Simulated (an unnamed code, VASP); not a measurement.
# SnO2 in VASP and in the unnamed code

Contents of INCAR:

```
SYSTEM = SnO2
PREC     = Accurate       ! precision mode
ENCUT    = 520            ! plane-wave cutoff, eV
EDIFF    = 1E-6           ! SCF threshold, eV
ISMEAR   = 0              ! smearing method
SIGMA    = 0.05           ! smearing width, eV
LREAL    = .FALSE.        ! projectors in reciprocal space
LASPH    = .TRUE.         ! aspherical terms in the spheres
NELM     = 100            ! most SCF steps
ALGO     = Normal         ! electronic algorithm
ISIF     = 2              ! what is computed and relaxed
LWAVE    = .FALSE.        ! write WAVECAR
LCHARG   = .FALSE.        ! write CHGCAR
GGA      = PE             ! functional
NBANDS   = 20             ! bands
```

The input KPOINTS:

```
Automatic mesh
0
G
  12 12 12
  0 0 0
```

File POSCAR:

```
SnO2
1.0
    1.5724397632      0.9078485206      4.7834132923
   -1.5724397632      0.9078485206      4.7834132923
    0.0000000000     -1.8156970411      4.7834132923
Sn O
1 2
Direct
    0.5000000000      0.5000000000      0.5000000000
    0.2291218238      0.2291218238      0.2291218238
    0.7708781762      0.7708781762      0.7708781762
```

Input for the unnamed code:

```yaml
crystal:
  lattice:
    - [1.5724397632, 0.9078485206, 4.7834132923]
    - [-1.5724397632, 0.9078485206, 4.7834132923]
    - [0.0, -1.8156970411, 4.7834132923]
  atoms:
    - { symbol: Sn, position: [0.5, 0.5, 0.5] }
    - { symbol: O, position: [0.2291218238, 0.2291218238, 0.2291218238] }
    - { symbol: O, position: [0.7708781762, 0.7708781762, 0.7708781762] }
basis:
  ecutwfc: 520.0
kpoints:
  mp_grid: { grid: [12, 12, 12] }
hamiltonian:
  xc: pbe
  pseudopotentials: { kind: paw, paw: { folder: soft_1 } }
scf:
  occupations: { method: gaussian, width: 0.05 }
output:
  forces: true
  stress: true
  eigenvalues: true
  write_density: true
  write_potential: true
  elf: true
  volumetric_format: npy
```

Alike in both runs: task single point; functional PBE; k mesh 12 × 12 × 12; occupations gaussian, width 0.05 eV; no spin polarisation.

|  | VASP | unnamed code |
| --- | --- | --- |
| version | VASP 6.6.1 | unnamed code |
| potentials or method | VASP PAW PBE potentials, release 64 (Sn_d, O) | scalar-relativistic, plane waves, PAW |
| plane-wave cutoff (eV) | 520 | 520 |
| valence electrons in the cell | 26 | 26 |

The unnamed code gave:

- gap on the k mesh at the Fermi level (eV): 2.81
- least direct gap on the mesh (eV): 3.36
- pressure (GPa): 23.6
- traceless stress, the component that is largest in VASP (GPa): -6.62
- rms of the force components (eV/Å): 1.141

What did VASP give for the same quantities?

gap on the k mesh at the Fermi level (eV): 2.80; least direct gap on the mesh (eV): 3.36; pressure (GPa): 24.5; traceless stress, the component that is largest in VASP (GPa): -7.21; rms of the force components (eV/Å): 1.176.

Atom by atom the forces differ by 0.036 eV/Å (rms over components).

Time and hardware:

- unnamed code: 30 s of wall time on 1 thread of an Arm Neoverse N1, started by `dft run input.yaml --threads 1 --pin off --max-ram 2048MiB --backend cpu --events-out ev --progress --plain --runs-dir out`.

Each run was timed once on a host shared with other jobs, which can slow it. A time includes anything else that the run computed. The unnamed code was a development build.
